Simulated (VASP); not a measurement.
# Se (I4_1/amd) in VASP: a series of runs, part 2 of 2

VASP 6.6.1. The steps go on from the part before.

**4. Single point, r2SCAN**

This run uses another cell than the first one, of 24.29 Å³/atom.

Contents of POSCAR:

```
Se
1.0
   -2.5225742409      2.5225742409      1.9085060769
    2.5225742409     -2.5225742409      1.9085060769
    2.5225742409      2.5225742409     -1.9085060769
Se
2
Direct
    0.0000000000      0.0000000000      0.0000000000
    0.7500000000      0.2500000000      0.5000000000
```

Contents of INCAR.step1:

```
PREC = Accurate
ENCUT = 520
ISMEAR = 0
SIGMA = 0.1
LREAL = False
LASPH = True
NELM = 100
NBANDS = 13
GGA = PE
ALGO = Normal
EDIFF = 1E-4
LWAVE = True
LCHARG = False
```

Contents of INCAR.step2:

```
PREC = Accurate
ENCUT = 520
EDIFF = 1E-7
ISMEAR = 0
SIGMA = 0.1
LREAL = False
LASPH = True
NELM = 100
ALGO = Normal
ISIF = 2
LWAVE = False
LCHARG = False
METAGGA = R2SCAN
LMIXTAU = True
NBANDS = 13
ISTART = 1
```

Contents of KPOINTS:

```
regular mesh
0
Gamma
  18 18 18
```

Potentials or basis: VASP PAW PBE potentials, release 64 (Se).

The run is started by

```console
> cat potpaw_PBE.64/Se/POTCAR > POTCAR
> cp INCAR.step1 INCAR
> mpirun -np 1 vasp_std > vasp.out
> cp INCAR.step2 INCAR
> mpirun -np 1 vasp_std > vasp.out
```

OUTCAR:

```text
PREC = Accurate
   ENCUT = 520
   EDIFF = 1E-7
   ISMEAR = 0
   LREAL = False
   LASPH = True
   NELM = 100
   ISIF = 2
   METAGGA = R2SCAN
   ISTART = 1

 ion  position               nearest neighbor table
   1  0.000  0.000  0.000-   2 2.70   2 2.70   2 2.70   2 2.70
   2  0.750  0.250  0.500-   1 2.70   1 2.70   1 2.70   1 2.70

  LATTYP: Found a body centered tetragonal cell.
 ALAT       =     5.0451484818
 C/A-ratio  =     0.7565708259

  Lattice vectors:

 A1 = (  -2.5225742409,   2.5225742409,   1.9085060769)
 A2 = (   2.5225742409,  -2.5225742409,   1.9085060769)
 A3 = (   2.5225742409,   2.5225742409,  -1.9085060769)

Analysis of symmetry for initial positions (statically):
=====================================================================
 Subroutine PRICEL returns:
 Original cell was already a primitive cell.

 Routine SETGRP: Setting up the symmetry group for a
 body centered tetragonal supercell.

 Subroutine GETGRP returns: Found 16 space group operations
 (whereof  8 operations were pure point group operations)
 out of a pool of 16 trial point group operations.

The static configuration has the point symmetry D_2d.
[... 168 lines left out ...]
 Fermi energy:         3.7962916509

 k-point     1 :       0.0000    0.0000    0.0000
  band No.  band energies     occupation
      1     -12.7470      2.00000
      2      -6.5427      2.00000
      3      -0.7163      2.00000
      4      -0.7163      2.00000
      5       2.6079      2.00000
      6       2.9166      2.00000
      7       5.3976      0.00000
      8       5.3976      0.00000
      9       8.5976      0.00000
     10      10.6422      0.00000
     11      12.5132      0.00000
     12      13.6205      0.00000
     13      13.6205      0.00000
[... 354 lines left out ...]
  band No.  band energies     occupation
      1     -12.3419      2.00000
      2      -7.3163      2.00000
      3      -1.0382      2.00000
      4      -0.0151      2.00000
      5       1.4941      2.00000
      6       2.5428      2.00000
      7       5.0696      0.00000
      8       5.3627      0.00000
      9       9.6424      0.00000
     10      11.7546      0.00000
     11      12.1928      0.00000
     12      13.6386      0.00000
     13      14.1438      0.00000

 [... further k-points ...]
[... 5 lines left out ...]
  --------------------------------------------------------------------------------------
  -------------------------------------------------------------------------------------
  Total       -0.0335247     -0.0335247      0.0034743      0.0000000      0.0000000      0.0000000
  in kB       -1.1056915     -1.1056915      0.1145882      0.0000000      0.0000000      0.0000000
  external PRESSURE =      -0.6989316 kB  Pullay stress =       0.0000000 kB

 VOLUME and BASIS-vectors are now :
 -----------------------------------------------------------------------------
  energy-cutoff  :      520.00
  volume of cell :       48.58
      direct lattice vectors                 reciprocal lattice vectors
    -2.522574241  2.522574241  1.908506077     0.000000000  0.198210222  0.261985019
     2.522574241 -2.522574241  1.908506077     0.198210222  0.000000000  0.261985019
     2.522574241  2.522574241 -1.908506077     0.198210222  0.198210222  0.000000000

 POSITION                                       TOTAL-FORCE (eV/Angst)
 -----------------------------------------------------------------------------------
      0.00000      0.00000      0.00000        -0.000000     -0.000000      0.000000
      0.00000      2.52257      0.95425         0.000000      0.000000     -0.000000
 -----------------------------------------------------------------------------------
    total drift:                                0.000000     -0.000000      0.000000

  FREE ENERGIE OF THE ION-ELECTRON SYSTEM (eV)
  ---------------------------------------------------
  free  energy   TOTEN  =       -27.9410750281 eV

  energy  without entropy=      -27.9391922278  energy(sigma->0) =      -27.94013363
```

Wall time 23 min (1 thread of Oxide Virtual Turin-like, shared host); peak memory 0.33 GiB.

Results:

```yaml
Free_energy: -27.9411 eV
Pressure: -0.1 GPa
Band_gap_on_the_k_mesh: zero (bands 6 and 7 overlap by 0.27 eV)
```

Levels at points of the mesh, in eV from the Fermi level:
| k point | band 2 | band 3 | band 4 | band 5 | band 6 | band 7 | band 8 | band 9 | band 10 | band 11 |
| --- | --- | --- | --- | --- | --- | --- | --- | --- | --- | --- |
| (0.00, 0.00, 0.00) | -10.34 | -4.51 | -4.51 | -1.19 | -0.88 | 1.60 | 1.60 | 4.80 | 6.85 | 8.72 |
| (0.50, 0.00, 0.00) | -12.51 | -5.31 | -5.01 | -3.56 | -0.47 | 0.61 | 1.16 | 8.15 | 8.84 | 10.34 |
| (0.50, 0.50, 0.00) | -14.24 | -3.52 | -3.52 | -1.54 | -1.54 | 0.72 | 0.72 | 6.29 | 6.29 | 11.60 |
| (0.50, 0.50, 0.50) | -13.62 | -6.85 | -6.85 | -1.76 | -1.76 | 4.04 | 4.04 | 8.51 | 8.51 | 11.71 |

Caveat: the PAW data sets were made with another functional, which shifts forces and pressure a little.

**5. Summary**

```tsv
task	cell	k mesh	cutoff (eV)	gap on the mesh (eV)	pressure (GPa)
single point	a = 4.112 Å, angles 98.2, 98.2, 135.6°, 2 atoms	6 × 6 × 6	520	none	-0.1
relaxation of cell and atoms	relaxed from a = 4.421 Å, angles 97.4, 97.4, 137.8°, 2 atoms	6 × 6 × 6	600	none	-0.1
single point	a = 4.046 Å, angles 102.9, 102.9, 123.7°, 2 atoms	18 × 18 × 18	520	none	-0.1
```

Alike in all rows: level r2SCAN; potentials or basis VASP PAW PBE potentials, release 64 (Se); no spin polarisation; smearing gaussian 0.1 eV.

Caveats: some runs use coarse meshes; the PAW data sets were made with another functional, which shifts forces and pressure a little; the volume moved by over 15 % at a fixed basis, so the end points are rough (at least some runs).

Total energies depend on the potentials used, so only differences within one code and one set of settings carry meaning.
